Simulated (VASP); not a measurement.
# Fe (Im-3m) in VASP: single point with PBE

Aim: the single point of Fe with PBE.

Program: VASP 6.6.1. These are calculated values, not measurements. Logs are shortened: lines on timing, memory, paths and dates and some standing lists are left out, and cuts for length are marked.

## Step 1: The cell of the first run

The structure is cubic, space group Im-3m (No. 229). The conventional cell has a = 2.762 Å, b = 2.762 Å, c = 2.762 Å, α = 90.00°, β = 90.00°, γ = 90.00°. Within 3.2 Å of Fe (site symmetry m-3m) lie 14 Fe at 2.39 to 2.76 Å.

## Step 2: Single point, PBE (10.53 Å³/atom)

Contents of INCAR:

```
PREC = Accurate
ENCUT = 600
EDIFF = 1E-6
ISMEAR = -1
SIGMA = 0.1
LREAL = False
LASPH = True
NELM = 120
ALGO = Normal
ISIF = 2
LWAVE = False
LCHARG = False
GGA = PE
NBANDS = 10
GGA_COMPAT = False
```

Contents of KPOINTS:

```
Automatic mesh
0
Gamma
  21 21 21
```

Contents of POSCAR:

```
Fe
1.0
   -1.3809396077      1.3809396077      1.3809396077
    1.3809396077     -1.3809396077      1.3809396077
    1.3809396077      1.3809396077     -1.3809396077
Fe
1
Direct
    0.0000000000      0.0000000000      0.0000000000
```

Potentials or basis: VASP PAW PBE potentials, release 64 (Fe).

Run with:

```console
$ cat potpaw_PBE.64/Fe/POTCAR > POTCAR
$ mpirun -np 1 vasp_std > vasp.out
```

OUTCAR:

```text
PREC = Accurate
   ENCUT = 600
   EDIFF = 1E-6
   ISMEAR = -1
   LREAL = False
   LASPH = True
   NELM = 120
   ISIF = 2
   GGA = PE

 ion  position               nearest neighbor table
   1  0.000  0.000  0.000-

  LATTYP: Found a body centered cubic cell.
 ALAT       =     2.7618792154

  Lattice vectors:

 A1 = (  -1.3809396077,   1.3809396077,   1.3809396077)
 A2 = (   1.3809396077,  -1.3809396077,   1.3809396077)
 A3 = (   1.3809396077,   1.3809396077,  -1.3809396077)

Analysis of symmetry for initial positions (statically):
=====================================================================
 Subroutine PRICEL returns:
 Original cell was already a primitive cell.

 Routine SETGRP: Setting up the symmetry group for a
 body centered cubic supercell.

 Subroutine GETGRP returns: Found 48 space group operations
 (whereof 48 operations were pure point group operations)
 out of a pool of 48 trial point group operations.

The static configuration has the point symmetry O_h .

Analysis of symmetry for dynamics (positions and initial velocities):
=====================================================================
 Subroutine PRICEL returns:
 Original cell was already a primitive cell.

 Routine SETGRP: Setting up the symmetry group for a
 body centered cubic supercell.

 Subroutine GETGRP returns: Found 48 space group operations
 (whereof 48 operations were pure point group operations)
 out of a pool of 48 trial point group operations.

The dynamic configuration has the point symmetry O_h .

 Subroutine INISYM returns: Found 48 space group operations
 (whereof 48 operations are pure point group operations),
 and found     1 'primitive' translations

----------------------------------------------------------------------------------------

                                     Primitive cell

  volume of cell :      10.5338

  direct lattice vectors                    reciprocal lattice vectors
    -1.380939608  1.380939608  1.380939608     0.000000000  0.362072315  0.362072315
     1.380939608 -1.380939608  1.380939608     0.362072315  0.000000000  0.362072315
     1.380939608  1.380939608 -1.380939608     0.362072315  0.362072315  0.000000000

  length of vectors
     2.391857563  2.391857563  2.391857563     0.512047578  0.512047578  0.512047578

  position of ions in fractional coordinates (direct lattice)
     0.000000000  0.000000000  0.000000000

  ion indices of the primitive-cell ions
   primitive index   ion index
                 1           1

----------------------------------------------------------------------------------------

 KPOINTS: Automatic mesh

Automatic generation of k-mesh.
 Grid dimensions read from file:
 generate k-points for:   21   21   21

 Generating k-lattice:

  Cartesian coordinates                     Fractional coordinates (reciprocal lattice)
     0.000000000  0.017241539  0.017241539     0.047619048  0.000000000  0.000000000
     0.017241539  0.000000000  0.017241539     0.000000000  0.047619048  0.000000000
     0.017241539  0.017241539  0.000000000     0.000000000  0.000000000  0.047619048

  Length of vectors
     0.024383218  0.024383218  0.024383218

  Shift w.r.t. Gamma in fractional coordinates (k-lattice)
     0.000000000  0.000000000  0.000000000

 Subroutine IBZKPT returns following result:
 ===========================================

 Found    286 irreducible k-points:

 Following reciprocal coordinates:
            Coordinates               Weight
  0.000000  0.000000  0.000000      1.000000
  0.047619  0.000000  0.000000     12.000000
  0.095238  0.000000  0.000000     12.000000
  0.142857  0.000000  0.000000     12.000000
  0.190476  0.000000  0.000000     12.000000
  0.238095  0.000000  0.000000     12.000000
[... 16 lines left out ...]
  0.142857  0.095238  0.000000     48.000000
  0.190476  0.095238  0.000000     48.000000
 [... further k-points ...]
   k-points           NKPTS =    286   k-points in BZ     NKDIM =    286   number of bands    NBANDS=     10
   number of dos      NEDOS =    301   number of ions     NIONS =      1
   total plane-waves  NPLWV =   8000
   dimension x,y,z NGX =    20 NGY =   20 NGZ =   20
   dimension x,y,z NGXF=    40 NGYF=   40 NGZF=   40
   ions per type =               1
   NGX,Y,Z   is equivalent  to a cutoff of  13.90, 13.90, 13.90 a.u.
   NGXF,Y,Z  is equivalent  to a cutoff of  27.80, 27.80, 27.80 a.u.
 SYSTEM =  unknown system
   PREC   = accura    normal or accurate (medium, high low for compatibility)
   ISTART =      0    job   : 0-new  1-cont  2-samecut
   ICHARG =      2    charge: 1-file 2-atom 10-const
   ISPIN  =      1    spin polarized calculation?
   LNONCOLLINEAR =      F non collinear calculations
   LSORBIT =      F    spin-orbit coupling
   LASPH  =      T    aspherical Exc in radial PAW
   ENCUT  =  600.0 eV  44.10 Ry    6.64 a.u.   4.78  4.78  4.78*2*pi/ulx,y,z
   NELM   =    120;   NELMIN=  2; NELMDL= -5     # of ELM steps
   EDIFF  = 0.1E-05   stopping-criterion for ELM
   LREAL  =      F    real-space projection
   EDIFFG = 0.1E-04   stopping-criterion for IOM
   NSW    =      0    number of steps for IOM
   IBRION =     -1    ionic relax: 0-MD 1-quasi-New 2-CG
   NFREE  =      0    steps in history (QN), initial steepest desc. (CG)
   ISIF   =      2    stress and relaxation
   ISYM   =      2    0-nonsym 1-usesym 2-fastsym
   POTIM  = 0.5000    time-step for ionic-motion
   TEBEG  =    0.0;   TEEND  =   0.0 temperature during run
   PSTRESS=    0.0 pullay stress
   NELECT =       8.0000    total number of electrons
   NUPDOWN=      -1.0000    fix difference up-down
   EMIN   =  10.00;   EMAX   =-10.00  energy-range for DOS
   EFERMI =   0.00;   METHOD = LEGACY
   ISMEAR =    -1;   SIGMA  =   0.10  broadening in eV -4-tet -1-fermi 0-gaus
   EFERMI_NEDOS =   21; number of points for ismear=-14 and -15
   IALGO  =     38    algorithm
   IMIX   =      4    mixing-type and parameters
     AMIX     =   0.40;   BMIX     =  1.00
     AMIX_MAG =   1.60;   BMIX_MAG =  1.00
  volume/ion in A,a.u.               =      10.53        71.09
  Fermi-wavevector in a.u.,A,eV,Ry     =   1.493632  2.822554 30.353716  2.230935
  Thomas-Fermi vector in A             =   2.606007
   LORBIT       =      0    0 simple, 1 ext, 2 COOP (PROOUT), +10 PAW based schemes
   GGA     = PE    functional components
   LHFCALC =     F    Hartree Fock is set to
   AEXX    =    0.0000 exact exchange contribution
   IVDW    =     0    specifies the selected vdW correction
   LEPSILON=     F    determine dielectric tensor
   LRPA    =     F    only Hartree local field effects (RPA)
 non-spin polarized calculation
  energy-cutoff  :      600.00
  volume of cell :       10.53
 maximum number of plane-waves:       370
   NGX =  9   NGY =  9   NGZ =  9

 number of electron       7.9999995 magnetization

 Free energy of the ion-electron system (eV)
  ---------------------------------------------------
  ext. energy  EPLUGINS =         0.00000000
  ---------------------------------------------------
  free energy    TOTEN  =        -7.81801793 eV

  energy without entropy =       -7.71230781  energy(sigma->0) =       -7.76516287

 E-fermi :   6.6851     XC(G=0): -13.5934

 val. band max:        6.6842976172   @ k =   0.3333   0.1905   0.0476
 cond. band min:       6.6863771058   @ k =  -0.0476   0.0476   0.0476
 fundamental gap:      0.0020794886
 Fermi energy:         6.6851156376

 k-point     1 :       0.0000    0.0000    0.0000
  band No.  band energies     occupation
      1      -2.1806      2.00000
      2       4.9121      2.00000
      3       4.9121      2.00000
      4       4.9121      2.00000
      5       6.6451      1.19758
      6       6.6451      1.19758
      7      32.3032      0.00000
      8      32.3032      0.00000
      9      32.3032      0.00000
     10      38.0585      0.00000

 k-point     2 :       0.0476    0.0000    0.0000
  band No.  band energies     occupation
      1      -2.0803      2.00000
      2       4.8808      2.00000
      3       4.9087      2.00000
      4       4.9703      2.00000
      5       6.6117      1.35161
      6       6.6476      1.18552
      7      31.7223      0.00000
      8      32.1893      0.00000
      9      32.2681      0.00000
     10      37.7099      0.00000

 k-point     3 :       0.0952    0.0000    0.0000
  band No.  band energies     occupation
      1      -1.7841      2.00000
      2       4.7907      2.00000
      3       4.8925      2.00000
      4       5.1419      2.00000
      5       6.5264      1.66039
      6       6.6555      1.14699
      7      30.2926      0.00000
      8      31.7821      0.00000
      9      32.1738      0.00000
     10      37.2633      0.00000

 k-point     4 :       0.1429    0.0000    0.0000
  band No.  band energies     occupation
      1      -1.3066      2.00000
      2       4.6515      2.00000
      3       4.8486      2.00000
      4       5.4177      1.99999
      5       6.4296      1.85584
      6       6.6701      1.07481
      7      28.4132      0.00000
      8      31.0231      0.00000
      9      32.0462      0.00000
     10      36.1552      0.00000
[... 222 lines left out ...]
 k-point    22 :       0.0952    0.0952    0.0000
  band No.  band energies     occupation
      1      -1.0278      2.00000
      2       4.6379      2.00000
      3       4.7173      2.00000
      4       5.6198      1.99995
      5       6.3521      1.93091
      6       6.7114      0.86940
      7      28.0520      0.00000
      8      29.3393      0.00000
      9      32.7861      0.00000
     10      34.3713      0.00000

 k-point    23 :       0.1429    0.0952    0.0000
  band No.  band energies     occupation
      1      -0.4116      2.00000
      2       4.4826      2.00000
      3       4.6051      2.00000
      4       6.0059      1.99776
      5       6.2824      1.96496
      6       6.7594      0.64494
      7      26.2966      0.00000
      8      28.0955      0.00000
      9      32.6311      0.00000
     10      33.0822      0.00000

 k-point    24 :       0.1905    0.0952    0.0000
  band No.  band energies     occupation
      1       0.3019      2.00000
      2       4.2942      2.00000
      3       4.5094      2.00000
      4       6.2691      1.96925
      5       6.4645      1.80160
      6       6.8157      0.42647
      7      24.2125      0.00000
      8      27.0807      0.00000
      9      31.3572      0.00000
     10      32.9573      0.00000

 [... further k-points ...]

------------------------ aborting loop because EDIFF is reached ----------------------------------------

  FORCE on cell =-STRESS in cart. coord.  units (eV):
  Direction    XX          YY          ZZ          XY          YZ          ZX
  --------------------------------------------------------------------------------------
  -------------------------------------------------------------------------------------
  Total       -0.0404472     -0.0404472     -0.0404472      0.0000000      0.0000000      0.0000000
  in kB       -6.1519741     -6.1519741     -6.1519741      0.0000000      0.0000000      0.0000000
  external PRESSURE =      -6.1519741 kB  Pullay stress =       0.0000000 kB

 VOLUME and BASIS-vectors are now :
 -----------------------------------------------------------------------------
  energy-cutoff  :      600.00
  volume of cell :       10.53
      direct lattice vectors                 reciprocal lattice vectors
    -1.380939608  1.380939608  1.380939608     0.000000000  0.362072315  0.362072315
     1.380939608 -1.380939608  1.380939608     0.362072315  0.000000000  0.362072315
     1.380939608  1.380939608 -1.380939608     0.362072315  0.362072315  0.000000000

 POSITION                                       TOTAL-FORCE (eV/Angst)
 -----------------------------------------------------------------------------------
      0.00000      0.00000      0.00000         0.000000     -0.000000     -0.000000
 -----------------------------------------------------------------------------------
    total drift:                                0.000000      0.000000      0.000000

  FREE ENERGIE OF THE ION-ELECTRON SYSTEM (eV)
  ---------------------------------------------------
  free  energy   TOTEN  =        -7.8180179278 eV

  energy  without entropy=       -7.7123078147  energy(sigma->0) =       -7.76516287
```

It took 56 s on 1 thread of Intel Xeon 8259CL, shared host; peak memory 0.16 GiB.

What came out:

| Quantity | Value |
| --- | --- |
| Free energy | -7.8180 eV |
| Pressure | -0.6 GPa |
| Band gap on the k mesh | zero (bands 4 and 5 overlap by 1.99 eV) |

Caveat: the run has no spin polarisation.
